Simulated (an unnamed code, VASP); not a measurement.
Re: VASP beside the unnamed code

File INCAR:

```
SYSTEM = Re
PREC = Accurate
ENCUT = 520
EDIFF = 1E-7
ISMEAR = -1
SIGMA = 0.08
LREAL = .FALSE.
LASPH = .TRUE.
NELM = 80
ALGO = Normal
ISIF = 2
LWAVE = .FALSE.
LCHARG = .FALSE.
GGA = PE
NBANDS = 14
```

File KPOINTS:

```
Automatic mesh
0
G
  14 14 8
  0 0 0
```

POSCAR

```
Re
1.0
    2.7277339515      0.0000000000      0.0000000000
   -1.3638669757      2.3622868968      0.0000000000
    0.0000000000      0.0000000000      4.4098328970
Re
2
Direct
    0.3333333333      0.6666666667      0.2500000000
    0.6666666667      0.3333333333      0.7500000000
```

Input for the unnamed code:

```yaml
crystal:
  lattice:
    - [2.7277339515, 0.0, 0.0]
    - [-1.3638669757, 2.3622868968, 0.0]
    - [0.0, 0.0, 4.409832897]
  atoms:
    - { symbol: Re, position: [0.3333333333, 0.6666666667, 0.25] }
    - { symbol: Re, position: [0.6666666667, 0.3333333333, 0.75] }
kpoints:
  mp_grid: { grid: [14, 14, 8] }
scf:
  occupations: { method: fermi_dirac, width: 0.08 }
hamiltonian:
  xc: pbe
  pseudopotentials: { kind: all_electron, lapw: { basis_error: 0.001 } }
output:
  forces: true
  stress: true
  eigenvalues: true
```

Change from the starting cell: volume scaled by 0.95.

Alike in both runs: task single point; functional PBE; k mesh 14 × 14 × 8; occupations fermi-dirac, width 0.08 eV; no spin polarisation.

|  | VASP | unnamed code |
| --- | --- | --- |
| version | VASP 6.6.1 | unnamed code |
| potentials or method | VASP PAW PBE potentials, release 64 (Re), cutoff 520 eV | all-electron LAPW, scalar-relativistic |

VASP gave:

* pressure (GPa): 20.8
* traceless stress, the component that is largest in VASP (GPa): -0.05

Problem. Estimate the unnamed code's values.

Solution. Pressure (GPa): 21.0; traceless stress, the component that is largest in VASP (GPa): 0.06.

The unnamed code ran all-electron here, and VASP with PAW potentials.

Spin-orbit coupling is off throughout.

Cost of the runs:

|  | VASP | unnamed code |
| --- | --- | --- |
| wall time | not given | 58 s |
| run on | 1 core | 1 thread |
| processor | Intel Xeon 6975P-C (Granite Rapids) | Arm Neoverse V1 |
| launch command | `mpirun -np 1 vasp_std > vasp.out` | `dft run input.yaml --threads 1 --pin off --max-ram 2048MiB --backend cpu --events-out ev --progress --plain --runs-dir out` |

Each time is that of a single run on a shared host, so it is rough. A run may also have computed things that aren't shown. The unnamed code was a development build. These times show the scale of the cost.
